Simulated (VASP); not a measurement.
# MnO2 (P-3m1) in VASP: a series of runs

MnO2 is run at these levels: LDA; tasks: single point.

Everything below comes from runs of VASP 6.6.1. Logs are shortened: lines on timing, memory, paths and dates and some standing lists are left out, and cuts for length are marked.

## Step 1: The cell of the first run

Symmetry: P-3m1, No. 164, trigonal system. The conventional cell has a = 2.967 Å, b = 2.967 Å, c = 4.779 Å, α = 90.00°, β = 90.00°, γ = 120.00°. Within 2.6 Å of Mn (site symmetry -3m) lie 6 O at 1.98 Å. O (site symmetry 3m) has 3 Mn at 1.98 Å and 3 O at 2.61 Å within 2.7 Å.

## Step 2: Single point, LDA, collinear spin, ferromagnetic start (12.14 Å³/atom)

INCAR

```
SYSTEM = MnO2
PREC = Accurate
ENCUT = 520
EDIFF = 1E-6
ISMEAR = -1
SIGMA = 0.03
LREAL = .False.
LASPH = .True.
NELM = 150
ALGO = Normal
ISIF = 2
LWAVE = .False.
LCHARG = .True.
ISPIN = 2
MAGMOM = 4 0 0
LORBIT = 11
LMAXMIX = 4
GGA = CA
LELF = .True.
LVHAR = .True.
NBANDS = 24
```

KPOINTS

```
Automatic mesh
0
Gamma
  11 11 6
  0 0 0
```

POSCAR

```
MnO2
1.0
    2.9665530707      0.0000000000      0.0000000000
   -1.4832765353      2.5691103209      0.0000000000
    0.0000000000      0.0000000000      4.7785215322
Mn O
1 2
Direct
    0.0000000000      0.0000000000      0.5000000000
    0.6666666667      0.3333333333      0.2937074300
    0.3333333333      0.6666666667      0.7062925700
```

Potentials or basis: VASP PAW LDA potentials, release 64 (Mn_pv, O).

Launch:

```
> cat potpaw_LDA.64/Mn_pv/POTCAR potpaw_LDA.64/O/POTCAR > POTCAR
> mpirun -np 1 vasp_std > vasp.out
```

OUTCAR:

```text
SYSTEM = MnO2
   PREC = Accurate
   ENCUT = 520
   EDIFF = 1E-6
   ISMEAR = -1
   LREAL = .False.
   LASPH = .True.
   NELM = 150
   ISIF = 2
   ISPIN = 2
   LORBIT = 11
   GGA = CA

 ion  position               nearest neighbor table
   1  0.000  0.000  0.500-   2 1.98   3 1.98   3 1.98   2 1.98   2 1.98   3 1.98
   2  0.667  0.333  0.294-   1 1.98   1 1.98   1 1.98
   3  0.333  0.667  0.706-   1 1.98   1 1.98   1 1.98

  LATTYP: Found a hexagonal cell.
 ALAT       =     2.9665530707
 C/A-ratio  =     1.6107992739

  Lattice vectors:

 A1 = (   2.9665530707,   0.0000000000,   0.0000000000)
 A2 = (  -1.4832765353,   2.5691103209,   0.0000000000)
 A3 = (   0.0000000000,   0.0000000000,   4.7785215322)

Analysis of symmetry for initial positions (statically):
=====================================================================
 Subroutine PRICEL returns:
 Original cell was already a primitive cell.

 Routine SETGRP: Setting up the symmetry group for a
 hexagonal supercell.

 Subroutine GETGRP returns: Found 12 space group operations
 (whereof 12 operations were pure point group operations)
 out of a pool of 24 trial point group operations.

The static configuration has the point symmetry D_3d.

Analysis of symmetry for dynamics (positions and initial velocities):
=====================================================================
 Subroutine PRICEL returns:
 Original cell was already a primitive cell.

 Routine SETGRP: Setting up the symmetry group for a
 hexagonal supercell.

 Subroutine GETGRP returns: Found 12 space group operations
 (whereof 12 operations were pure point group operations)
 out of a pool of 24 trial point group operations.

The dynamic configuration has the point symmetry D_3d.

Analysis of structural, dynamic, and magnetic symmetry:
=====================================================================
 Subroutine PRICEL returns:
 Original cell was already a primitive cell.

 Routine SETGRP: Setting up the symmetry group for a
 hexagonal supercell.

 Subroutine GETGRP returns: Found 12 space group operations
 (whereof 12 operations were pure point group operations)
 out of a pool of 24 trial point group operations.

The overall configuration has the point symmetry D_3d.

 Subroutine INISYM returns: Found 12 space group operations
 (whereof 12 operations are pure point group operations),
 and found     1 'primitive' translations

----------------------------------------------------------------------------------------

                                     Primitive cell

  volume of cell :      36.4190

  direct lattice vectors                    reciprocal lattice vectors
     2.966553071  0.000000000  0.000000000     0.337091559  0.194619902  0.000000000
    -1.483276535  2.569110321  0.000000000     0.000000000  0.389239805  0.000000000
     0.000000000  0.000000000  4.778521532     0.000000000  0.000000000  0.209269749

  length of vectors
     2.966553071  2.966553071  4.778521532     0.389239805  0.389239805  0.209269749

  position of ions in fractional coordinates (direct lattice)
     0.000000000  0.000000000  0.500000000
     0.666666667  0.333333333  0.293707430
     0.333333333  0.666666667  0.706292570

  ion indices of the primitive-cell ions
   primitive index   ion index
                 1           1
                 2           2
                 3           3

----------------------------------------------------------------------------------------

 KPOINTS: Automatic mesh

Automatic generation of k-mesh.
 Grid dimensions read from file:
 generate k-points for:   11   11    6

 Generating k-lattice:

  Cartesian coordinates                     Fractional coordinates (reciprocal lattice)
     0.030644687  0.017692718  0.000000000     0.090909091  0.000000000  0.000000000
     0.000000000  0.035385437  0.000000000     0.000000000  0.090909091  0.000000000
     0.000000000  0.000000000  0.034878291     0.000000000  0.000000000  0.166666667

  Length of vectors
     0.035385437  0.035385437  0.034878291

  Shift w.r.t. Gamma in fractional coordinates (k-lattice)
     0.000000000  0.000000000  0.000000000

 Subroutine IBZKPT returns following result:
 ===========================================

 Found     84 irreducible k-points:

 Following reciprocal coordinates:
            Coordinates               Weight
  0.000000  0.000000  0.000000      1.000000
  0.090909  0.000000  0.000000      6.000000
  0.181818 -0.000000  0.000000      6.000000
  0.272727  0.000000  0.000000      6.000000
  0.363636  0.000000  0.000000      6.000000
  0.454545  0.000000  0.000000      6.000000
[... 16 lines left out ...]
  0.000000  0.272727  0.166667      6.000000
  0.363636  0.000000  0.166667      6.000000
 [... further k-points ...]
   k-points           NKPTS =     84   k-points in BZ     NKDIM =     84   number of bands    NBANDS=     24
   number of dos      NEDOS =    301   number of ions     NIONS =      3
   total plane-waves  NPLWV =  20736
   dimension x,y,z NGX =    24 NGY =   24 NGZ =   36
   dimension x,y,z NGXF=    48 NGYF=   48 NGZF=   72
   ions per type =               1   2
   NGX,Y,Z   is equivalent  to a cutoff of  13.45, 13.45, 12.52 a.u.
   NGXF,Y,Z  is equivalent  to a cutoff of  26.90, 26.90, 25.05 a.u.
 SYSTEM =  MnO2
   PREC   = accura    normal or accurate (medium, high low for compatibility)
   ISTART =      0    job   : 0-new  1-cont  2-samecut
   ICHARG =      2    charge: 1-file 2-atom 10-const
   ISPIN  =      2    spin polarized calculation?
   LNONCOLLINEAR =      F non collinear calculations
   LSORBIT =      F    spin-orbit coupling
   LASPH  =      T    aspherical Exc in radial PAW
   ENCUT  =  520.0 eV  38.22 Ry    6.18 a.u.   5.52  5.52  8.88*2*pi/ulx,y,z
   NELM   =    150;   NELMIN=  2; NELMDL= -5     # of ELM steps
   EDIFF  = 0.1E-05   stopping-criterion for ELM
   LREAL  =      F    real-space projection
   EDIFFG = 0.1E-04   stopping-criterion for IOM
   NSW    =      0    number of steps for IOM
   IBRION =     -1    ionic relax: 0-MD 1-quasi-New 2-CG
   NFREE  =      0    steps in history (QN), initial steepest desc. (CG)
   ISIF   =      2    stress and relaxation
   ISYM   =      2    0-nonsym 1-usesym 2-fastsym
   POTIM  = 0.5000    time-step for ionic-motion
   TEBEG  =    0.0;   TEEND  =   0.0 temperature during run
   PSTRESS=    0.0 pullay stress
   NELECT =      25.0000    total number of electrons
   NUPDOWN=      -1.0000    fix difference up-down
   EMIN   =  10.00;   EMAX   =-10.00  energy-range for DOS
   EFERMI =   0.00;   METHOD = LEGACY
   ISMEAR =    -1;   SIGMA  =   0.03  broadening in eV -4-tet -1-fermi 0-gaus
   EFERMI_NEDOS =   21; number of points for ismear=-14 and -15
   IALGO  =     38    algorithm
   IMIX   =      4    mixing-type and parameters
     AMIX     =   0.40;   BMIX     =  1.00
     AMIX_MAG =   1.60;   BMIX_MAG =  1.00
  volume/ion in A,a.u.               =      12.14        81.92
  Fermi-wavevector in a.u.,A,eV,Ry     =   1.444149  2.729046 28.375856  2.085567
  Thomas-Fermi vector in A             =   2.562477
   LORBIT       =     11    0 simple, 1 ext, 2 COOP (PROOUT), +10 PAW based schemes
   GGA     = CA    functional components
   LHFCALC =     F    Hartree Fock is set to
   AEXX    =    0.0000 exact exchange contribution
   IVDW    =     0    specifies the selected vdW correction
   LEPSILON=     F    determine dielectric tensor
   LRPA    =     F    only Hartree local field effects (RPA)
 spin polarized calculation
  energy-cutoff  :      520.00
  volume of cell :       36.42
 maximum number of plane-waves:      1014
 NGX is ok and might be reduce to    24

 number of electron      24.9999998 magnetization       2.9998062

 Free energy of the ion-electron system (eV)
  ---------------------------------------------------
  ext. energy  EPLUGINS =         0.00000000
  ---------------------------------------------------
  free energy    TOTEN  =       -25.71183567 eV

  energy without entropy =      -25.71183552  energy(sigma->0) =      -25.71183560

 E-fermi :   2.1163     XC(G=0): -10.8514

 val. band max:        1.7568881023   @ k =   0.0909   0.0909   0.5000
 cond. band min:       2.4557745568   @ k =   0.0000   0.0000   0.5000
 fundamental gap:      0.6988864545
 Fermi energy:         2.1162654503

 spin component 1

 k-point     1 :       0.0000    0.0000    0.0000
  band No.  band energies     occupation
      1     -47.9502      1.00000
      2     -47.9502      1.00000
      3     -47.9188      1.00000
      4     -16.7494      1.00000
      5     -14.7884      1.00000
      6      -3.7497      1.00000
[... 16 lines left out ...]
     23      24.0876      0.00000
     24      24.2749      0.00000
[... 598 lines left out ...]
      2     -47.9702      1.00000
      3     -47.9051      1.00000
      4     -15.6577      1.00000
      5     -15.0891      1.00000
      6      -3.9220      1.00000
[... 16 lines left out ...]
     23      21.1045      0.00000
     24      23.6838      0.00000

 [... further k-points ...]

 spin component 2

 k-point     1 :       0.0000    0.0000    0.0000
  band No.  band energies     occupation
      1     -45.0629      1.00000
      2     -45.0629      1.00000
      3     -44.8985      1.00000
      4     -16.6305      1.00000
      5     -14.7185      1.00000
      6      -3.0479      1.00000
[... 16 lines left out ...]
     23      24.8131      0.00000
     24      24.9956      0.00000
[... 598 lines left out ...]
      2     -45.0862      1.00000
      3     -44.8810      1.00000
      4     -15.5553      1.00000
      5     -14.9948      1.00000
      6      -3.2920      1.00000
[... 16 lines left out ...]
     23      21.7594      0.00000
     24      23.7793      0.00000

 [... further k-points ...]

------------------------ aborting loop because EDIFF is reached ----------------------------------------

  FORCE on cell =-STRESS in cart. coord.  units (eV):
  Direction    XX          YY          ZZ          XY          YZ          ZX
  --------------------------------------------------------------------------------------
  -------------------------------------------------------------------------------------
  Total       -6.2810434     -6.2810434     -3.9228970     -0.0000000     -0.0000000      0.0000000
  in kB     -276.3210370   -276.3210370   -172.5794424     -0.0000000     -0.0000000      0.0000000
  external PRESSURE =    -241.7405055 kB  Pullay stress =       0.0000000 kB

 VOLUME and BASIS-vectors are now :
 -----------------------------------------------------------------------------
  energy-cutoff  :      520.00
  volume of cell :       36.42
      direct lattice vectors                 reciprocal lattice vectors
     2.966553071  0.000000000  0.000000000     0.337091559  0.194619902  0.000000000
    -1.483276535  2.569110321  0.000000000     0.000000000  0.389239805  0.000000000
     0.000000000  0.000000000  4.778521532     0.000000000  0.000000000  0.209269749

 POSITION                                       TOTAL-FORCE (eV/Angst)
 -----------------------------------------------------------------------------------
      0.00000      0.00000      2.38926         0.000000      0.000000      0.000000
      1.48328      0.85637      1.40349         0.000000     -0.000000      1.790489
     -0.00000      1.71274      3.37503        -0.000000      0.000000     -1.790489
 -----------------------------------------------------------------------------------
    total drift:                               -0.000000      0.000000      0.000000

  FREE ENERGIE OF THE ION-ELECTRON SYSTEM (eV)
  ---------------------------------------------------
  free  energy   TOTEN  =       -25.7118356721 eV

  energy  without entropy=      -25.7118355209  energy(sigma->0) =      -25.71183560

 total charge

# of ion       s       p       d       tot
------------------------------------------
    1        0.317   6.379   4.845  11.541
    2        1.570   3.326   0.000   4.896
    3        1.570   3.326   0.000   4.896
--------------------------------------------------
tot          3.456  13.031   4.845  21.333

 magnetization (x)

# of ion       s       p       d       tot
------------------------------------------
    1        0.028   0.031   2.833   2.893
    2        0.004   0.005   0.000   0.009
    3        0.004   0.005   0.000   0.009
--------------------------------------------------
tot          0.036   0.042   2.833   2.911
```

Run time: 74 s. Hardware: 1 thread of AMD EPYC 9R45 (Zen 5), shared host; peak memory 0.19 GiB.

What came out:

| Quantity | Value |
| --- | --- |
| Free energy | -25.7118 eV |
| Pressure | -24.2 GPa |
| Largest force | 1.790 eV/Å |
| Band gap on the k mesh | 0.70 eV (least direct gap 0.77 eV) |
| Net moment | 3.00 μB per cell |
| Site moments | Mn +2.89; O +0.01 μB |
| Valence electrons inside the program's atomic spheres | Mn 11.54; O 4.90 |

Forces on the atoms (eV/Å):
```
Mn   0.000  0.000  0.000
O    0.000  0.000  1.790
O    0.000  0.000 -1.790
```

Levels at points of the mesh, in eV from the valence-band top:
Spin up:
| k point | band 11 | band 12 | band 13 | band 14 | band 15 | band 16 | band 17 | band 18 |
| --- | --- | --- | --- | --- | --- | --- | --- | --- |
| (0.00, 0.00, 0.00) | -1.21 | -1.21 | -0.90 | -0.31 | 2.38 | 2.38 | 6.26 | 9.66 |
| (0.00, 0.00, 0.50) | -2.04 | -1.25 | -1.25 | -0.07 | 2.43 | 2.43 | 8.29 | 8.40 |
Spin down:
| k point | band 8 | band 9 | band 10 | band 11 | band 12 | band 13 | band 14 | band 15 |
| --- | --- | --- | --- | --- | --- | --- | --- | --- |
| (0.00, 0.00, 0.00) | -4.34 | -1.16 | -1.16 | -0.80 | 0.70 | 0.70 | 2.05 | 3.76 |
| (0.00, 0.00, 0.50) | -4.06 | -1.97 | -1.20 | -1.20 | 0.70 | 0.70 | 2.14 | 3.80 |

Caveat: the stress differs along the axes, from -28 to -17 GPa; a cell with one magnetic atom can't hold antiferromagnetic order, which such compounds often take; forces of over 1 eV/Å act on the atoms, so gaps and moduli don't describe the material at rest. A k mesh can miss the band edges.

## Step 3: Single point, LDA, collinear spin, ferromagnetic start (13.01 Å³/atom)

This run uses another cell than the first one, of 13.01 Å³/atom.

Changes to INCAR since step 2:

```diff
@@ -12,3 +12,3 @@
 LWAVE = .False.
-LCHARG = .True.
+LCHARG = .False.
 ISPIN = 2
@@ -18,4 +18,2 @@
 GGA = CA
-LELF = .True.
-LVHAR = .True.
 NBANDS = 24
```

KPOINTS is that of step 2.

POSCAR

```
MnO2
1.0
    3.0355672820      0.0000000000      0.0000000000
   -1.5177836410      2.6288783811      0.0000000000
    0.0000000000      0.0000000000      4.8896895737
Mn O
1 2
Direct
    0.0000000000      0.0000000000      0.5000000000
    0.6666666667      0.3333333333      0.2937074300
    0.3333333333      0.6666666667      0.7062925700
```

Potentials or basis: VASP PAW LDA potentials, release 64 (Mn_pv, O).

Launch:

```
> cat potpaw_LDA.64/Mn_pv/POTCAR potpaw_LDA.64/O/POTCAR > POTCAR
> mpirun -np 1 vasp_std > vasp.out
```

Run time: 64 s. Hardware: 1 thread of AMD EPYC 9R45 (Zen 5), shared host; peak memory 0.2 GiB.

The run converged. Its results:

```yaml
Free_energy: -25.2732 eV
Pressure: -29.8 GPa
Largest_force: 2.367 eV/Å
Band_gap_on_the_k_mesh: 0.89 eV (least direct gap 1.00 eV)
Net_moment: 3.00 μB per cell
Site_moments: Mn +2.97; O -0.03 μB
Valence_electrons_inside_the_program's_atomic_spheres: Mn 11.42; O 4.86
```

Forces in eV/Å, atoms in the order of the input:
```
Mn   0.000  0.000  0.000
O    0.000  0.000  2.367
O    0.000  0.000 -2.367
```

Stress tensor (GPa, compression positive):
```
-34.12   0.00   0.00
  0.00 -34.12   0.00
  0.00   0.00 -21.25
```

Levels at points of the mesh, in eV from the valence-band top:
Spin up:
```tsv
k point	band 12	band 13	band 14	band 15	band 16	band 17
(0.00, 0.00, 0.00)	-0.98	-0.64	-0.31	2.22	2.22	5.95
(0.00, 0.00, 0.50)	-1.02	-1.02	-0.10	2.26	2.26	7.76
```
Spin down:
```
           k point  band 8  band 9  band 10  band 11  band 12  band 13  band 14  band 15
(0.00, 0.00, 0.00)   -3.86   -0.99    -0.99    -0.62     0.90     0.90     2.07     3.60
(0.00, 0.00, 0.50)   -3.67   -1.65    -1.02    -1.02     0.89     0.89     2.14     3.64
```

Caveat: the stress differs along the axes, from -34 to -21 GPa; a cell with one magnetic atom can't hold antiferromagnetic order, which such compounds often take; forces of over 1 eV/Å act on the atoms, so gaps and moduli don't describe the material at rest. A k mesh can miss the band edges.
